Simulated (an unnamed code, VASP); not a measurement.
# One calculation of BaTiO3, two programs

Contents of POSCAR:

```
BaTiO3
1.0
    3.9723167996      0.0000000000      0.0000000000
    0.0000000000      3.9723167996      0.0000000000
    0.0000000000      0.0000000000      4.1123825565
Ba Ti O
1 1 3
Direct
    0.0000000000      0.0000000000      0.9926109048
    0.5000000000      0.5000000000      0.4745255192
    0.5000000000      0.5000000000      0.0315737038
    0.5000000000      0.0000000000      0.5146449361
    0.0000000000      0.5000000000      0.5146449361
```

Contents of INCAR.step1:

```
PREC = Accurate ; ENCUT = 520
ISMEAR = 0 ; SIGMA = 0.05
LREAL = False ; LASPH = True
NELM = 80 ; NBANDS = 28
GGA = PE ; ALGO = Normal
EDIFF = 1E-4 ; LWAVE = True
LCHARG = False
```

Contents of INCAR.step2:

```
PREC = Accurate ; ENCUT = 520
EDIFF = 1E-7 ; ISMEAR = 0
SIGMA = 0.05 ; LREAL = False
LASPH = True ; NELM = 80
ALGO = Normal ; ISIF = 2
LWAVE = False ; LCHARG = False
METAGGA = R2SCAN ; LMIXTAU = True
NBANDS = 28 ; ISTART = 1
```

Contents of KPOINTS:

```
regular mesh
0
Gamma
  8 8 8
```

Input for the unnamed code:

```yaml
crystal:
  lattice:
    - [3.9723167976, 0.0, 0.0]
    - [0.0, 3.9723167976, 0.0]
    - [0.0, 0.0, 4.1123825679]
  atoms:
    - { symbol: Ba, position: [0.0, 0.0, 0.9926109041] }
    - { symbol: Ti, position: [0.5, 0.5, 0.4745255187] }
    - { symbol: O, position: [0.5, 0.5, 0.0315737051] }
    - { symbol: O, position: [0.5, 0.0, 0.5146449361] }
    - { symbol: O, position: [0.0, 0.5, 0.5146449361] }
basis:
  ecutwfc: 500
kpoints:
  mp_grid: { grid: [8, 8, 8] }
hamiltonian:
  xc: r2scan
scf:
  occupations: { method: gaussian, width: 0.05 }
output:
  forces: true
  stress: true
  eigenvalues: true
  write_density: true
  write_potential: true
  elf: true
  volumetric_format: npy
```

Alike in both runs: task single point; functional r2SCAN; k mesh 8 × 8 × 8; occupations gaussian, width 0.05 eV; no spin polarisation.

|  | VASP | unnamed code |
| --- | --- | --- |
| version | VASP 6.6.1 | unnamed code |
| potentials or method | VASP PAW PBE potentials, release 64 (Ba_sv, Ti_sv, O) | scalar-relativistic, plane waves, PAW |
| plane-wave cutoff (eV) | 520 | 500 |
| valence electrons in the cell | 40 | 40 |

```tsv
	VASP	unnamed code	unnamed code less VASP
gap on the k mesh at the Fermi level (eV)	2.21	2.23	+0.018
least direct gap on the mesh (eV)	2.71	2.70	-0.011
pressure (GPa)	1.9	0.0	-1.92
traceless stress, the component that is largest in VASP (GPa)	0.11	0.00	-0.108
rms of the force components (eV/Å)	0.060	0.000	-0.0595
```

VASP's potentials were made for PBE, not for r2SCAN. Atom by atom the forces differ by 0.060 eV/Å (rms over components). With one functional, cell and mesh, what is left measures potentials, basis and numerics.

Neither program's run includes spin-orbit coupling.

How long it took:

|  | unnamed code | VASP |
| --- | --- | --- |
| wall time | 71 s | not given |
| run on | 1 thread | 1 core |
| processor | Intel Xeon at 2.5 GHz (Skylake/Cascade Lake) | Intel Xeon 8259CL |
| launch command | `dft run input.yaml --threads 1 --pin off --max-ram 2560MiB --backend cpu --events-out ev --progress --plain --runs-dir out` | `mpirun -np 1 vasp_std > vasp.out` |

Each run was timed once on a shared host, so it is rough. A time includes anything else that the run computed. The unnamed code was a development build.
